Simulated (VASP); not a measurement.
Wanted: the native input for a VASP 6.6.1 run.

| Quantity | Value |
| --- | --- |
| Task | single point |
| Functional | r2SCAN |
| Potentials or basis | VASP PAW PBE potentials, release 64 (K_sv, C, Ru_pv) |
| Cutoff | 660 eV |
| k mesh | 8 × 8 × 8 |
| Occupations | gaussian, width 0.0298 eV |
| Spin | no spin polarisation |
| Dipole correction | no |
| Further INCAR settings | ALGO = Normal; EDIFF = 1e-06; NBANDS = 26 |

Crystal: KRuC3.

```
K C Ru
1.0
     3.95407    0.00000    0.00000
     0.00000    3.95407    0.00000
     0.00000    0.00000    3.95407
K C Ru
1 3 1
Direct
  0.00000 0.00000 0.00000
  0.00000 0.50000 0.50000
  0.50000 0.00000 0.50000
  0.50000 0.50000 0.00000
  0.50000 0.50000 0.50000
```

The input as run:

POSCAR

```
KRuC3
1.0
    3.9540724900      0.0000000000      0.0000000000
    0.0000000000      3.9540724900      0.0000000000
    0.0000000000      0.0000000000      3.9540724900
K C Ru
1 3 1
Direct
    0.0000000000      0.0000000000      0.0000000000
    0.0000000000      0.5000000000      0.5000000000
    0.5000000000      0.0000000000      0.5000000000
    0.5000000000      0.5000000000      0.0000000000
    0.5000000000      0.5000000000      0.5000000000
```

INCAR.step1

```
PREC     = Accurate       # precision mode
ENCUT    = 660            # plane-wave cutoff, eV
ISMEAR   = 0              # smearing method
SIGMA    = 0.0298         # smearing width, eV
LREAL    = F              # projectors in reciprocal space
LASPH    = T              # aspherical terms in the spheres
NELM     = 120            # most SCF steps
NBANDS   = 26             # bands
GGA      = PE             # functional
ALGO     = Normal         # electronic algorithm
EDIFF    = 1E-5           # SCF threshold, eV
LWAVE    = T              # write WAVECAR
LCHARG   = F              # write CHGCAR
GGA_COMPAT= F
```

INCAR.step2

```
PREC     = Accurate       # precision mode
ENCUT    = 660            # plane-wave cutoff, eV
EDIFF    = 1E-6           # SCF threshold, eV
ISMEAR   = 0              # smearing method
SIGMA    = 0.0298         # smearing width, eV
LREAL    = F              # projectors in reciprocal space
LASPH    = T              # aspherical terms in the spheres
NELM     = 120            # most SCF steps
ALGO     = Normal         # electronic algorithm
ISIF     = 2              # what is computed and relaxed
LWAVE    = F              # write WAVECAR
LCHARG   = T              # write CHGCAR
METAGGA  = R2SCAN         # meta-GGA
LMIXTAU  = T            
LELF     = T              # ELF
LVHAR    = T            
NBANDS   = 26             # bands
ISTART   = 1            
GGA_COMPAT= F
```

KPOINTS

```
regular mesh
0
Gamma
  8 8 8
```

Potentials or basis: VASP PAW PBE potentials, release 64 (K_sv, C, Ru_pv).

Command:

```console
$ cat potpaw_PBE.64/K_sv/POTCAR potpaw_PBE.64/C/POTCAR potpaw_PBE.64/Ru_pv/POTCAR > POTCAR
$ cp INCAR.step1 INCAR
$ mpirun -np 1 vasp_std > vasp.out
$ cp INCAR.step2 INCAR
$ mpirun -np 1 vasp_std > vasp.out
```

It gave:

```yaml
Pressure: 11.1 GPa
Band_gap_on_the_k_mesh: zero (an odd number of electrons rules out a gap without spin polarisation)
```

Caveat: the cell stands under pressure; the PAW data sets were made with another functional, which shifts forces and pressure a little; an odd number of electrons without spin polarisation forces a metal; a magnetic or distorted state may lie lower.

Wall time 3.3 min on 1 thread of Intel(R) Xeon(R) Processor (Emerald Rapids) (shared host), peak memory 0.27 GiB.
